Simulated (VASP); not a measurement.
# CsCl (Pm-3m) in VASP: notebook

The runs below take CsCl through single point, with PBEsol.

Program: VASP 6.6.1. These are calculated values, not measurements. Logs are shortened: lines on timing, memory, paths and dates and some standing lists are left out, and cuts for length are marked.

## Step 1: The cell of the first run

The structure is cubic, space group Pm-3m (No. 221). Conventional cell: a = 4.210 Å, b = 4.210 Å, c = 4.210 Å, α = 90.00°, β = 90.00°, γ = 90.00°. Cs (site symmetry m-3m) has 8 Cl at 3.65 Å and 6 Cs at 4.21 Å within 4.8 Å. Cl (site symmetry m-3m) has 8 Cs at 3.65 Å and 6 Cl at 4.21 Å within 4.8 Å.

## Step 2: Single point, PBEsol (strained)

INCAR reads:

```
ALGO     = Normal         # electronic algorithm
EDIFF    = 1E-6           # SCF threshold, eV
ENCUT    = 500            # plane-wave cutoff, eV
GGA      = PS             # functional
GGA_COMPAT= False        
ISIF     = 2              # what is computed and relaxed
ISMEAR   = 0              # smearing method
LASPH    = True           # aspherical terms in the spheres
LCHARG   = False          # write CHGCAR
LREAL    = False          # projectors in reciprocal space
LWAVE    = False          # write WAVECAR
NBANDS   = 15             # bands
NELM     = 120            # most SCF steps
PREC     = Accurate       # precision mode
SIGMA    = 0.02           # smearing width, eV
```

KPOINTS reads:

```
k-points
0
Gamma
  6 6 6
```

POSCAR reads:

```
CsCl
1.0
    4.2098303800      0.0000000000      0.0000000000
    0.0000000000      4.2098303800      0.0000000000
    0.0000000000      0.0000000000      4.2098303800
Cs Cl
1 1
Direct
    0.0000000000      0.0000000000      0.0000000000
    0.5000000000      0.5000000000      0.5000000000
```

Potentials or basis: VASP PAW PBE potentials, release 64 (Cs_sv, Cl).

Run with:

```console
$ cat potpaw_PBE.64/Cs_sv/POTCAR potpaw_PBE.64/Cl/POTCAR > POTCAR
$ mpirun -np 1 vasp_std > vasp.out
```

OUTCAR:

```text
EDIFF = 1E-6
   ENCUT = 500
   GGA = PS
   ISIF = 2
   ISMEAR = 0
   LASPH = True
   LREAL = False
   NELM = 120
   PREC = Accurate

 ion  position               nearest neighbor table
   1  0.000  0.000  0.000-
   2  0.500  0.500  0.500-

  LATTYP: Found a simple cubic cell.
 ALAT       =     4.2098303800

  Lattice vectors:

 A1 = (   4.2098303800,   0.0000000000,   0.0000000000)
 A2 = (   0.0000000000,   4.2098303800,   0.0000000000)
 A3 = (   0.0000000000,   0.0000000000,   4.2098303800)

Analysis of symmetry for initial positions (statically):
=====================================================================
 Subroutine PRICEL returns:
 Original cell was already a primitive cell.

 Routine SETGRP: Setting up the symmetry group for a
 simple cubic supercell.

 Subroutine GETGRP returns: Found 48 space group operations
[... 9 lines left out ...]

 Routine SETGRP: Setting up the symmetry group for a
 simple cubic supercell.

 Subroutine GETGRP returns: Found 48 space group operations
[... 11 lines left out ...]
                                     Primitive cell

  volume of cell :      74.6094

  direct lattice vectors                    reciprocal lattice vectors
     4.209830380  0.000000000  0.000000000     0.237539262  0.000000000  0.000000000
     0.000000000  4.209830380  0.000000000     0.000000000  0.237539262  0.000000000
     0.000000000  0.000000000  4.209830380     0.000000000  0.000000000  0.237539262

  length of vectors
     4.209830380  4.209830380  4.209830380     0.237539262  0.237539262  0.237539262

  position of ions in fractional coordinates (direct lattice)
     0.000000000  0.000000000  0.000000000
     0.500000000  0.500000000  0.500000000

  ion indices of the primitive-cell ions
   primitive index   ion index
                 1           1
                 2           2

----------------------------------------------------------------------------------------

 KPOINTS: k-points

Automatic generation of k-mesh.
 Grid dimensions read from file:
 generate k-points for:    6    6    6

 Generating k-lattice:

  Cartesian coordinates                     Fractional coordinates (reciprocal lattice)
     0.039589877  0.000000000  0.000000000     0.166666667  0.000000000  0.000000000
     0.000000000  0.039589877  0.000000000     0.000000000  0.166666667  0.000000000
     0.000000000  0.000000000  0.039589877     0.000000000  0.000000000  0.166666667

  Length of vectors
     0.039589877  0.039589877  0.039589877

  Shift w.r.t. Gamma in fractional coordinates (k-lattice)
     0.000000000  0.000000000  0.000000000

 Subroutine IBZKPT returns following result:
 ===========================================

 Found     20 irreducible k-points:

 Following reciprocal coordinates:
            Coordinates               Weight
  0.000000  0.000000  0.000000      1.000000
  0.166667  0.000000  0.000000      6.000000
  0.333333  0.000000  0.000000      6.000000
  0.500000  0.000000  0.000000      3.000000
  0.166667  0.166667  0.000000     12.000000
  0.333333  0.166667  0.000000     24.000000
[... 12 lines left out ...]
  0.500000  0.500000  0.333333      6.000000
  0.500000  0.500000  0.500000      1.000000
   k-points           NKPTS =     20   k-points in BZ     NKDIM =     20   number of bands    NBANDS=     15
   number of dos      NEDOS =    301   number of ions     NIONS =      2
   total plane-waves  NPLWV =  32768
   dimension x,y,z NGX =    32 NGY =   32 NGZ =   32
   dimension x,y,z NGXF=    64 NGYF=   64 NGZF=   64
   ions per type =               1   1
   NGX,Y,Z   is equivalent  to a cutoff of  12.64, 12.64, 12.64 a.u.
   NGXF,Y,Z  is equivalent  to a cutoff of  25.27, 25.27, 25.27 a.u.
 SYSTEM =  unknown system
   PREC   = accura    normal or accurate (medium, high low for compatibility)
   ISTART =      0    job   : 0-new  1-cont  2-samecut
   ICHARG =      2    charge: 1-file 2-atom 10-const
   ISPIN  =      1    spin polarized calculation?
   LNONCOLLINEAR =      F non collinear calculations
   LSORBIT =      F    spin-orbit coupling
   LASPH  =      T    aspherical Exc in radial PAW
   ENCUT  =  500.0 eV  36.75 Ry    6.06 a.u.   7.68  7.68  7.68*2*pi/ulx,y,z
   NELM   =    120;   NELMIN=  2; NELMDL= -5     # of ELM steps
   EDIFF  = 0.1E-05   stopping-criterion for ELM
   LREAL  =      F    real-space projection
   EDIFFG = 0.1E-04   stopping-criterion for IOM
   NSW    =      0    number of steps for IOM
   IBRION =     -1    ionic relax: 0-MD 1-quasi-New 2-CG
   NFREE  =      0    steps in history (QN), initial steepest desc. (CG)
   ISIF   =      2    stress and relaxation
   ISYM   =      2    0-nonsym 1-usesym 2-fastsym
   POTIM  = 0.5000    time-step for ionic-motion
   TEBEG  =    0.0;   TEEND  =   0.0 temperature during run
   PSTRESS=    0.0 pullay stress
   NELECT =      16.0000    total number of electrons
   NUPDOWN=      -1.0000    fix difference up-down
   EMIN   =  10.00;   EMAX   =-10.00  energy-range for DOS
   EFERMI =   0.00;   METHOD = LEGACY
   ISMEAR =     0;   SIGMA  =   0.02  broadening in eV -4-tet -1-fermi 0-gaus
   EFERMI_NEDOS =   21; number of points for ismear=-14 and -15
   IALGO  =     38    algorithm
   IMIX   =      4    mixing-type and parameters
     AMIX     =   0.40;   BMIX     =  1.00
     AMIX_MAG =   1.60;   BMIX_MAG =  1.00
  volume/ion in A,a.u.               =      37.30       251.74
  Fermi-wavevector in a.u.,A,eV,Ry     =   0.979904  1.851750 13.064477  0.960212
  Thomas-Fermi vector in A             =   2.110793
   LORBIT       =      0    0 simple, 1 ext, 2 COOP (PROOUT), +10 PAW based schemes
   GGA     = PS    functional components
   LHFCALC =     F    Hartree Fock is set to
   AEXX    =    0.0000 exact exchange contribution
   IVDW    =     0    specifies the selected vdW correction
   LEPSILON=     F    determine dielectric tensor
   LRPA    =     F    only Hartree local field effects (RPA)
 non-spin polarized calculation
 Gauss-broadening in eV      SIGMA  =   0.02
  energy-cutoff  :      500.00
  volume of cell :       74.61
 maximum number of plane-waves:      1924
 NGX is ok and might be reduce to    32
   NGX = 15   NGY = 15   NGZ = 15

 number of electron      15.9999991 magnetization

 Free energy of the ion-electron system (eV)
  ---------------------------------------------------
  ext. energy  EPLUGINS =         0.00000000
  ---------------------------------------------------
  free energy    TOTEN  =        -6.81162000 eV

  energy without entropy =       -6.81162000  energy(sigma->0) =       -6.81162000

 E-fermi :  -0.5753     XC(G=0):  -8.1820

 val. band max:       -0.7220253212   @ k =   0.0000   0.0000   0.0000
 cond. band min:       4.0658235517   @ k =   0.0000   0.0000   0.0000
 fundamental gap:      4.7878488729
 Fermi energy:        -0.5752529925

 k-point     1 :       0.0000    0.0000    0.0000
  band No.  band energies     occupation
      1     -20.1834      2.00000
      2     -12.7943      2.00000
      3      -6.6920      2.00000
      4      -6.6920      2.00000
      5      -6.6920      2.00000
      6      -0.7220      2.00000
      7      -0.7220      2.00000
      8      -0.7220      2.00000
      9       4.0658      0.00000
     10       4.6001      0.00000
     11       4.6001      0.00000
     12       9.0510      0.00000
     13       9.0510      0.00000
     14       9.0510      0.00000
     15      12.1776      0.00000

 k-point     2 :       0.1667    0.0000    0.0000
  band No.  band energies     occupation
      1     -20.1677      2.00000
      2     -12.7998      2.00000
      3      -6.8248      2.00000
      4      -6.6639      2.00000
      5      -6.6639      2.00000
      6      -1.0464      2.00000
      7      -0.7679      2.00000
      8      -0.7679      2.00000
      9       4.6635      0.00000
     10       4.7759      0.00000
     11       5.1953      0.00000
     12       8.8262      0.00000
     13       8.8262      0.00000
     14       9.1959      0.00000
     15      10.7692      0.00000

 k-point     3 :       0.3333    0.0000    0.0000
  band No.  band energies     occupation
      1     -20.1358      2.00000
      2     -12.8128      2.00000
      3      -7.0653      2.00000
      4      -6.6062      2.00000
      5      -6.6062      2.00000
      6      -1.5782      2.00000
      7      -0.8632      2.00000
      8      -0.8632      2.00000
      9       5.2312      0.00000
     10       5.8243      0.00000
     11       6.6565      0.00000
     12       8.5424      0.00000
     13       8.5424      0.00000
     14       9.1219      0.00000
     15       9.5518      0.00000

 k-point     4 :       0.5000    0.0000    0.0000
  band No.  band energies     occupation
      1     -20.1197      2.00000
      2     -12.8203      2.00000
      3      -7.1747      2.00000
      4      -6.5765      2.00000
      5      -6.5765      2.00000
      6      -1.8069      2.00000
      7      -0.9127      2.00000
      8      -0.9127      2.00000
      9       5.5639      0.00000
     10       6.4711      0.00000
     11       7.5773      0.00000
     12       8.3739      0.00000
     13       8.4636      0.00000
     14       8.4636      0.00000
     15       9.7856      0.00000
[... 235 lines left out ...]
 k-point    18 :       0.5000    0.3333    0.3333
  band No.  band energies     occupation
      1     -20.0383      2.00000
      2     -12.6814      2.00000
      3      -7.2361      2.00000
      4      -7.0808      2.00000
      5      -7.0252      2.00000
      6      -1.5241      2.00000
      7      -1.4865      2.00000
      8      -1.2657      2.00000
      9       6.4697      0.00000
     10       7.0202      0.00000
     11       7.3752      0.00000
     12       7.8185      0.00000
     13       8.2106      0.00000
     14       9.5451      0.00000
     15      11.5099      0.00000

 k-point    19 :       0.5000    0.5000    0.3333
  band No.  band energies     occupation
      1     -20.0249      2.00000
      2     -12.6614      2.00000
      3      -7.2122      2.00000
      4      -7.2122      2.00000
      5      -7.0081      2.00000
      6      -1.5645      2.00000
      7      -1.5645      2.00000
      8      -1.4982      2.00000
      9       6.8047      0.00000
     10       7.2817      0.00000
     11       7.2817      0.00000
     12       7.6307      0.00000
     13       9.6356      0.00000
     14       9.6356      0.00000
     15      11.2614      0.00000

 k-point    20 :       0.5000    0.5000    0.5000
  band No.  band energies     occupation
      1     -20.0116      2.00000
      2     -12.6442      2.00000
      3      -7.1609      2.00000
      4      -7.1609      2.00000
      5      -7.1609      2.00000
      6      -1.7037      2.00000
      7      -1.7037      2.00000
      8      -1.7037      2.00000
      9       7.4247      0.00000
     10       7.4247      0.00000
     11       7.4247      0.00000
     12       9.2909      0.00000
     13       9.2909      0.00000
     14       9.2909      0.00000
     15      11.3161      0.00000

------------------------ aborting loop because EDIFF is reached ----------------------------------------

  FORCE on cell =-STRESS in cart. coord.  units (eV):
  Direction    XX          YY          ZZ          XY          YZ          ZX
  --------------------------------------------------------------------------------------
  -------------------------------------------------------------------------------------
  Total       -0.6689410     -0.6689410     -0.6689410     -0.0000000     -0.0000000      0.0000000
  in kB      -14.3649652    -14.3649652    -14.3649652     -0.0000000     -0.0000000      0.0000000
  external PRESSURE =     -14.3649652 kB  Pullay stress =       0.0000000 kB

 VOLUME and BASIS-vectors are now :
 -----------------------------------------------------------------------------
  energy-cutoff  :      500.00
  volume of cell :       74.61
      direct lattice vectors                 reciprocal lattice vectors
     4.209830380  0.000000000  0.000000000     0.237539262  0.000000000  0.000000000
     0.000000000  4.209830380  0.000000000     0.000000000  0.237539262  0.000000000
     0.000000000  0.000000000  4.209830380     0.000000000  0.000000000  0.237539262

 POSITION                                       TOTAL-FORCE (eV/Angst)
 -----------------------------------------------------------------------------------
      0.00000      0.00000      0.00000         0.000000      0.000000      0.000000
      2.10492      2.10492      2.10492         0.000000      0.000000      0.000000
 -----------------------------------------------------------------------------------
    total drift:                                0.000000      0.000000     -0.000000

  FREE ENERGIE OF THE ION-ELECTRON SYSTEM (eV)
  ---------------------------------------------------
  free  energy   TOTEN  =        -6.8116200028 eV

  energy  without entropy=       -6.8116200028  energy(sigma->0) =       -6.81162000
```

It took 15 s on 1 thread of Intel Xeon 8259CL, shared host; peak memory 0.18 GiB.

What came out:

- Free energy: -6.8116 eV
- Pressure: -1.4 GPa
- Band gap on the k mesh: 4.79 eV, direct

Caveat: the cell differs from its parent crystal (strained); the PAW data sets were made with another functional, which shifts forces and pressure a little; spin-orbit coupling is left out, which moves the levels of the heavy elements.

(Part 1 of 2 ends here.)
